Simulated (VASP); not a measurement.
# Si21H8Cl4 in VASP: further runs

Si21H8Cl4 is run at these levels: PBE; tasks: single point.

All numbers are computed with VASP 6.6.1; they aren't measurements. Logs are shortened: lines on timing, memory, paths and dates and some standing lists are left out, and cuts for length are marked.

## 1. The cell of the first run

The cell holds a slab with vacuum, 33 atoms: a = 7.679 Å, b = 7.679 Å, c = 19.256 Å, α = 90.00°, β = 90.00°, γ = 90.00°.

## 2. Single point, PBE

Input file INCAR:

```
ALGO = Normal ; EDIFF = 1E-6
ENCUT = 400 ; GGA = PE
GGA_COMPAT = False ; ISIF = 2
ISMEAR = 0 ; LASPH = True
LCHARG = False ; LREAL = Auto
LWAVE = False ; NBANDS = 82
NELM = 120 ; NELMDL = -8
PREC = Accurate ; SIGMA = 0.02
```

Input file KPOINTS:

```
k-points
0
Gamma
  2 2 1
```

Input file POSCAR:

```
Si21H8Cl4
1.0
    7.6791800000      0.0000000000      0.0000000000
    0.0000000000      7.6791800000      0.0000000000
    0.0000000000      0.0000000000     19.2555000000
H Si Cl
8 21 4
Direct
    0.4093920184      0.0000000000      0.0519332139
    0.0906079816      0.0000000000      0.0519332139
    0.9093920184      0.0000000000      0.0519332139
    0.5906079816      0.0000000000      0.0519332139
    0.4093920184      0.5000000000      0.0519332139
    0.0906079816      0.5000000000      0.0519332139
    0.9093920184      0.5000000000      0.0519332139
    0.5906079816      0.5000000000      0.0519332139
    0.2500000000      0.0000000000      0.0968814105
    0.7500000000      0.0000000000      0.0968814105
    0.2500000000      0.5000000000      0.0968814105
    0.7500000000      0.5000000000      0.0968814105
    0.2498644387      0.2502957347      0.1642527590
    0.7498855347      0.2503074547      0.1642786217
    0.2499234293      0.7493759750      0.1702747267
    0.7499537711      0.7493649061      0.1702831918
   -0.0001026151      0.2414671879      0.2328734128
    0.4998093546      0.2414520821      0.2328655709
   -0.0000586000      0.7533836946      0.2435766404
    0.4998999893      0.7533902057      0.2435510893
   -0.0001674658      0.0109315057      0.3127149646
    0.4999132720      0.0109054613      0.3127034354
   -0.0001454582      0.4900170331      0.3096828439
    0.4998157355      0.4900387802      0.3096503337
    0.2498860555      0.0614661982      0.3833519254
    0.7498426915      0.0615417271      0.3833550414
    0.2498527186      0.3457547551      0.3454349666
    0.7497817475      0.3455651515      0.3452888785
    0.8835453785      0.5725386044      0.5956393758
    0.6430609779      0.6158955774      0.5541946976
    0.9422145333      0.3146914124      0.5888587157
    1.0638208767      0.7142309465      0.5421625510
    0.8841415359      0.6476240953      0.6971648620
```

Potentials or basis: VASP PAW PBE potentials, release 64 (H, Si, Cl).

Launch:

```sh
> cat potpaw_PBE.64/H/POTCAR potpaw_PBE.64/Si/POTCAR potpaw_PBE.64/Cl/POTCAR > POTCAR
> mpirun -np 1 vasp_std > vasp.out
```

OUTCAR:

```text
EDIFF = 1E-6
   ENCUT = 400
   GGA = PE
   ISIF = 2
   ISMEAR = 0
   LASPH = True
   LREAL = Auto
   NELM = 120
   NELMDL = -8
   PREC = Accurate

 ion  position               nearest neighbor table
   1  0.409  0.000  0.052-   9 1.50
   2  0.091  0.000  0.052-   9 1.50
   3  0.909  0.000  0.052-  10 1.50
   4  0.591  0.000  0.052-  10 1.50
   5  0.409  0.500  0.052-  11 1.50
   6  0.091  0.500  0.052-  11 1.50
   7  0.909  0.500  0.052-  12 1.50
   8  0.591  0.500  0.052-  12 1.50
   9  0.250  0.000  0.097-   1 1.50   2 1.50  13 2.32  15 2.39
  10  0.750  0.000  0.097-   3 1.50   4 1.50  14 2.32  16 2.39
  11  0.250  0.500  0.097-   5 1.50   6 1.50  13 2.32  15 2.38
  12  0.750  0.500  0.097-   7 1.50   8 1.50  14 2.32  16 2.38
  13  0.250  0.250  0.164-  11 2.32   9 2.32  18 2.33  17 2.33
  14  0.750  0.250  0.164-  12 2.32  10 2.32  17 2.33  18 2.33
  15  0.250  0.749  0.170-  11 2.38  20 2.38  19 2.38   9 2.39
  16  0.750  0.749  0.170-  12 2.38  19 2.38  20 2.38  10 2.39
  17  1.000  0.241  0.233-  13 2.33  14 2.33  21 2.34  23 2.41  28 3.00  27 3.00
  18  0.500  0.241  0.233-  13 2.33  14 2.33  22 2.34  24 2.41  28 3.00  27 3.00
  19  1.000  0.753  0.244-  16 2.38  15 2.38  21 2.38  23 2.39
  20  0.500  0.753  0.244-  15 2.38  16 2.38  22 2.38  24 2.39
  21  1.000  0.011  0.313-  17 2.34  19 2.38  26 2.38  25 2.38
  22  0.500  0.011  0.313-  18 2.34  20 2.38  26 2.38  25 2.38
  23  1.000  0.490  0.310-  27 2.32  28 2.32  19 2.39  17 2.41
  24  0.500  0.490  0.310-  28 2.32  27 2.32  20 2.39  18 2.41
  25  0.250  0.061  0.383-  27 2.30  22 2.38  21 2.38
  26  0.750  0.062  0.383-  28 2.30  22 2.38  21 2.38
  27  0.250  0.346  0.345-  25 2.30  23 2.32  24 2.32  17 3.00  18 3.00
  28  0.750  0.346  0.345-  26 2.30  24 2.32  23 2.32  18 3.00  17 3.00
  29  0.884  0.573  0.596-  31 2.03  33 2.04  30 2.04  32 2.04
  30  0.643  0.616  0.554-  29 2.04
  31  0.942  0.315  0.589-  29 2.03
  32  0.064  0.714  0.542-  29 2.04
  33  0.884  0.648  0.697-  29 2.04

  LATTYP: Found a simple tetragonal cell.
 ALAT       =     7.6791800000
 C/A-ratio  =     2.5074942898

  Lattice vectors:

 A1 = (   7.6791800000,   0.0000000000,   0.0000000000)
 A2 = (   0.0000000000,   7.6791800000,   0.0000000000)
 A3 = (   0.0000000000,   0.0000000000,  19.2555000000)

Analysis of symmetry for initial positions (statically):
=====================================================================
 Subroutine PRICEL returns:
 Original cell was already a primitive cell.

 Routine SETGRP: Setting up the symmetry group for a
 simple tetragonal supercell.

 Subroutine GETGRP returns: Found  1 space group operations
 (whereof  1 operations were pure point group operations)
 out of a pool of 16 trial point group operations.

The static configuration has the point symmetry C_1 .

Analysis of symmetry for dynamics (positions and initial velocities):
=====================================================================
 Subroutine PRICEL returns:
 Original cell was already a primitive cell.

 Routine SETGRP: Setting up the symmetry group for a
 simple tetragonal supercell.

 Subroutine GETGRP returns: Found  1 space group operations
 (whereof  1 operations were pure point group operations)
 out of a pool of 16 trial point group operations.

The dynamic configuration has the point symmetry C_1 .

 Subroutine INISYM returns: Found  1 space group operations
 (whereof  1 operations are pure point group operations),
 and found     1 'primitive' translations

----------------------------------------------------------------------------------------

                                     Primitive cell

  volume of cell :    1135.4931

  direct lattice vectors                    reciprocal lattice vectors
     7.679180000  0.000000000  0.000000000     0.130222237  0.000000000  0.000000000
     0.000000000  7.679180000  0.000000000     0.000000000  0.130222237  0.000000000
     0.000000000  0.000000000 19.255500000     0.000000000  0.000000000  0.051933214

  length of vectors
     7.679180000  7.679180000 19.255500000     0.130222237  0.130222237  0.051933214

  position of ions in fractional coordinates (direct lattice)
     0.409392018  0.000000000  0.051933214
     0.090607982  0.000000000  0.051933214
     0.909392018  0.000000000  0.051933214
     0.590607982  0.000000000  0.051933214
     0.409392018  0.500000000  0.051933214
     0.090607982  0.500000000  0.051933214
[... 25 lines left out ...]
     0.063820877  0.714230947  0.542162551
     0.884141536  0.647624095  0.697164862

  ion indices of the primitive-cell ions
   primitive index   ion index
                 1           1
                 2           2
                 3           3
                 4           4
                 5           5
                 6           6
[... 25 lines left out ...]
                32          32
                33          33

----------------------------------------------------------------------------------------

 KPOINTS: k-points

Automatic generation of k-mesh.
 Grid dimensions read from file:
 generate k-points for:    2    2    1

 Generating k-lattice:

  Cartesian coordinates                     Fractional coordinates (reciprocal lattice)
     0.065111119  0.000000000  0.000000000     0.500000000  0.000000000  0.000000000
     0.000000000  0.065111119  0.000000000     0.000000000  0.500000000  0.000000000
     0.000000000  0.000000000  0.051933214     0.000000000  0.000000000  1.000000000

  Length of vectors
     0.065111119  0.065111119  0.051933214

  Shift w.r.t. Gamma in fractional coordinates (k-lattice)
     0.000000000  0.000000000  0.000000000

 Subroutine IBZKPT returns following result:
 ===========================================

 Found      4 irreducible k-points:

 Following reciprocal coordinates:
            Coordinates               Weight
  0.000000  0.000000  0.000000      1.000000
  0.500000  0.000000  0.000000      1.000000
  0.000000  0.500000  0.000000      1.000000
  0.500000  0.500000  0.000000      1.000000
   k-points           NKPTS =      4   k-points in BZ     NKDIM =      4   number of bands    NBANDS=     82
   number of dos      NEDOS =    301   number of ions     NIONS =     33
   total plane-waves  NPLWV = 315000
   dimension x,y,z NGX =    50 NGY =   50 NGZ =  126
   dimension x,y,z NGXF=   100 NGYF=  100 NGZF=  252
   ions per type =               8  21   4
   NGX,Y,Z   is equivalent  to a cutoff of  10.82, 10.82, 10.88 a.u.
   NGXF,Y,Z  is equivalent  to a cutoff of  21.65, 21.65, 21.76 a.u.
 SYSTEM =  unknown system
   PREC   = accura    normal or accurate (medium, high low for compatibility)
   ISTART =      0    job   : 0-new  1-cont  2-samecut
   ICHARG =      2    charge: 1-file 2-atom 10-const
   ISPIN  =      1    spin polarized calculation?
   LNONCOLLINEAR =      F non collinear calculations
   LSORBIT =      F    spin-orbit coupling
   LASPH  =      T    aspherical Exc in radial PAW
   ENCUT  =  400.0 eV  29.40 Ry    5.42 a.u.  12.52 12.52 31.40*2*pi/ulx,y,z
   NELM   =    120;   NELMIN=  2; NELMDL= -8     # of ELM steps
   EDIFF  = 0.1E-05   stopping-criterion for ELM
   LREAL  =      T    real-space projection
   EDIFFG = 0.1E-04   stopping-criterion for IOM
   NSW    =      0    number of steps for IOM
[... 5 lines left out ...]
   TEBEG  =    0.0;   TEEND  =   0.0 temperature during run
   PSTRESS=    0.0 pullay stress
   NELECT =     120.0000    total number of electrons
   NUPDOWN=      -1.0000    fix difference up-down
   EMIN   =  10.00;   EMAX   =-10.00  energy-range for DOS
   EFERMI =   0.00;   METHOD = LEGACY
   ISMEAR =     0;   SIGMA  =   0.02  broadening in eV -4-tet -1-fermi 0-gaus
   EFERMI_NEDOS =   21; number of points for ismear=-14 and -15
   IALGO  =     38    algorithm
   IMIX   =      4    mixing-type and parameters
     AMIX     =   0.40;   BMIX     =  1.00
     AMIX_MAG =   1.60;   BMIX_MAG =  1.00
  volume/ion in A,a.u.               =      34.41       232.20
  Fermi-wavevector in a.u.,A,eV,Ry     =   0.773999  1.462646  8.150903  0.599074
  Thomas-Fermi vector in A             =   1.875962
   LORBIT       =      0    0 simple, 1 ext, 2 COOP (PROOUT), +10 PAW based schemes
   GGA     = PE    functional components
   LHFCALC =     F    Hartree Fock is set to
   AEXX    =    0.0000 exact exchange contribution
   IVDW    =     0    specifies the selected vdW correction
   LEPSILON=     F    determine dielectric tensor
   LRPA    =     F    only Hartree local field effects (RPA)
 non-spin polarized calculation
 Gauss-broadening in eV      SIGMA  =   0.02
  energy-cutoff  :      400.00
  volume of cell :     1135.49
 maximum number of plane-waves:     20660
   NGX = 25   NGY = 25   NGZ = 63

 number of electron     119.9999998 magnetization

 Free energy of the ion-electron system (eV)
  ---------------------------------------------------
  ext. energy  EPLUGINS =         0.00000000
  ---------------------------------------------------
  free energy    TOTEN  =      -147.16353956 eV

  energy without entropy =     -147.16353956  energy(sigma->0) =     -147.16353956

 E-fermi :  -0.2097     XC(G=0):  -5.4247

 val. band max:       -0.3164377451   @ k =   0.5000   0.5000   0.0000
 cond. band min:       0.4052571394   @ k =   0.0000   0.0000   0.0000
 fundamental gap:      0.7216948845
 Fermi energy:        -0.2096722103

 k-point     1 :       0.0000    0.0000    0.0000
  band No.  band energies     occupation
      1     -17.6444      2.00000
      2     -16.5013      2.00000
      3     -16.4914      2.00000
      4     -16.4793      2.00000
      5     -11.7970      2.00000
      6     -10.6069      2.00000
[... 64 lines left out ...]
     71       2.4968      0.00000
     72       2.5600      0.00000

 k-point     2 :       0.5000    0.0000    0.0000
  band No.  band energies     occupation
      1     -17.6422      2.00000
      2     -16.4994      2.00000
      3     -16.4986      2.00000
      4     -16.4780      2.00000
      5     -11.2501      2.00000
      6     -11.2496      2.00000
[... 64 lines left out ...]
     71       2.7063      0.00000
     72       2.7393      0.00000

 k-point     3 :       0.0000    0.5000    0.0000
  band No.  band energies     occupation
      1     -17.6430      2.00000
      2     -16.5012      2.00000
      3     -16.4915      2.00000
      4     -16.4818      2.00000
      5     -11.5803      2.00000
      6     -10.8031      2.00000
[... 64 lines left out ...]
     71       2.7271      0.00000
     72       2.9102      0.00000

 k-point     4 :       0.5000    0.5000    0.0000
  band No.  band energies     occupation
      1     -17.6408      2.00000
      2     -16.4994      2.00000
      3     -16.4983      2.00000
      4     -16.4807      2.00000
      5     -11.0192      2.00000
      6     -11.0186      2.00000
[... 64 lines left out ...]
     71       3.2284      0.00000
     72       3.2863      0.00000
 [bands above 72 left out]

------------------------ aborting loop because EDIFF is reached ----------------------------------------

  FORCE on cell =-STRESS in cart. coord.  units (eV):
  Direction    XX          YY          ZZ          XY          YZ          ZX
  --------------------------------------------------------------------------------------
  -------------------------------------------------------------------------------------
  Total       19.3884955     -0.0427258     -0.7874903      0.0070877      0.1149117      0.0615534
  in kB       27.3571088     -0.0602859     -1.1111464      0.0100007      0.1621400      0.0868516
  external PRESSURE =       8.7285588 kB  Pullay stress =       0.0000000 kB

 VOLUME and BASIS-vectors are now :
 -----------------------------------------------------------------------------
  energy-cutoff  :      400.00
  volume of cell :     1135.49
      direct lattice vectors                 reciprocal lattice vectors
     7.679180000  0.000000000  0.000000000     0.130222237  0.000000000  0.000000000
     0.000000000  7.679180000  0.000000000     0.000000000  0.130222237  0.000000000
     0.000000000  0.000000000 19.255500000     0.000000000  0.000000000  0.051933214

 POSITION                                       TOTAL-FORCE (eV/Angst)
 -----------------------------------------------------------------------------------
      3.14379      0.00000      1.00000        -0.606930     -0.096882     -0.015297
      0.69580      0.00000      1.00000         0.607226     -0.097483     -0.016787
      6.98338      0.00000      1.00000        -0.606329     -0.096358     -0.015067
      4.53539      0.00000      1.00000         0.606915     -0.097081     -0.016098
      3.14379      3.83959      1.00000        -0.631197      0.084966     -0.006305
      0.69580      3.83959      1.00000         0.631489      0.085484     -0.007639
[... 25 lines left out ...]
      0.49009      5.48471     10.43961        -0.035621     -0.023274      0.024592
      6.78948      4.97322     13.42426        -0.000242     -0.011120     -0.047473
 -----------------------------------------------------------------------------------
    total drift:                                0.003278     -0.003594      0.007559

  FREE ENERGIE OF THE ION-ELECTRON SYSTEM (eV)
  ---------------------------------------------------
  free  energy   TOTEN  =      -147.1635395619 eV

  energy  without entropy=     -147.1635395619  energy(sigma->0) =     -147.16353956
```

Wall time 16 min (1 thread of Oxide Virtual Turin-like, shared host); peak memory 0.67 GiB.

What came out:

```
Free energy            : -147.1635 eV
Largest force          : 0.637 eV/Å
Band gap on the k mesh : 0.72 eV (least direct gap 0.80 eV)
```

Forces on the atoms (eV/Å):
```
H   -0.607 -0.097 -0.015
H    0.607 -0.097 -0.017
H   -0.606 -0.096 -0.015
H    0.607 -0.097 -0.016
H   -0.631  0.085 -0.006
H    0.631  0.085 -0.008
H   -0.631  0.085 -0.006
H    0.631  0.085 -0.007
Si  -0.003 -0.218  0.037
Si  -0.002 -0.218  0.041
Si  -0.002  0.239  0.017
Si  -0.002  0.238  0.019
Si   0.000  0.001  0.001
Si   0.000  0.001  0.001
Si   0.000  0.000 -0.002
Si   0.000  0.000 -0.002
Si   0.000 -0.002  0.001
Si  -0.001 -0.001  0.001
Si   0.000  0.000  0.000
Si   0.000  0.000  0.000
Si   0.000  0.001 -0.001
Si   0.000  0.000 -0.001
Si   0.000 -0.004 -0.001
Si   0.001 -0.004 -0.001
Si   0.000 -0.001  0.000
Si   0.000  0.000  0.000
Si   0.000  0.004 -0.005
Si   0.000  0.003 -0.005
Si   0.001  0.001 -0.002
Cl   0.048 -0.010  0.016
Cl  -0.006  0.051 -0.001
Cl  -0.036 -0.023  0.025
Cl   0.000 -0.011 -0.047
```

Levels at points of the mesh, in eV from the valence-band top:
```tsv
k point	band 57	band 58	band 59	band 60	band 61	band 62	band 63	band 64
(0.00, 0.00, 0.00)	-0.50	-0.44	-0.32	-0.08	0.72	0.87	1.32	1.36
(0.50, 0.00, 0.00)	-0.51	-0.51	-0.07	-0.06	1.29	1.30	1.93	1.94
(0.00, 0.50, 0.00)	-0.48	-0.40	-0.09	-0.03	0.89	0.91	1.66	2.08
(0.50, 0.50, 0.00)	-1.09	-1.09	-0.02	0.00	1.53	1.54	2.05	2.06
```

Caveat: there is no dipole correction, which matters where the two faces differ.

(Continued in part 2 of 2.)
